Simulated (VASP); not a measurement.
# MgS: single point with PBEsol

MgS:

```
Mg S
1.0
     0.00000    2.81511    2.86809
     2.81511    0.00000    2.86809
     2.81511    2.81511    0.00000
Mg S
1 1
Direct
  0.00000 0.00000 0.00000
  0.25000 0.25000 0.25000
```

This cell differs from its parent crystal: strained cell.

| Item | Value |
| --- | --- |
| Program | VASP 6.6.1 |
| Task | single point |
| Functional | PBEsol |
| Potentials or basis | VASP PAW PBE potentials, release 64 (Mg, S) |
| Cutoff | 600 eV |
| k mesh | 6 × 6 × 6 |
| Occupations | gaussian, width 0.02 eV |
| Spin | no spin polarisation |

```
Pressure               : -0.5 GPa
Band gap on the k mesh : 3.27 eV
```

Stress tensor (GPa, compression positive):
```
-0.36  0.00  0.00
 0.00 -0.36  0.00
 0.00  0.00 -0.75
```

Levels at points of the mesh, in eV from the valence-band top:
```tsv
k point	band 2	band 3	band 4	band 5	band 6	band 7
(0.00, 0.00, 0.00)	-0.05	0.00	0.00	3.27	7.84	7.86
(0.50, 0.00, 0.00)	-3.19	-0.39	-0.30	4.97	7.44	7.61
(0.50, 0.50, 0.00)	-2.92	-1.00	-1.00	3.72	5.62	10.85
(0.50, 0.00, 0.50)	-2.83	-1.10	-1.09	3.68	5.48	11.06
```

It took 26 s on 1 thread of Intel(R) Xeon(R) Processor (Emerald Rapids) (shared host), peak memory 0.18 GiB.

Caveat: the cell differs from its parent crystal (strained cell); the PAW data sets were made with another functional, which shifts forces and pressure a little. A k mesh can miss the band edges.
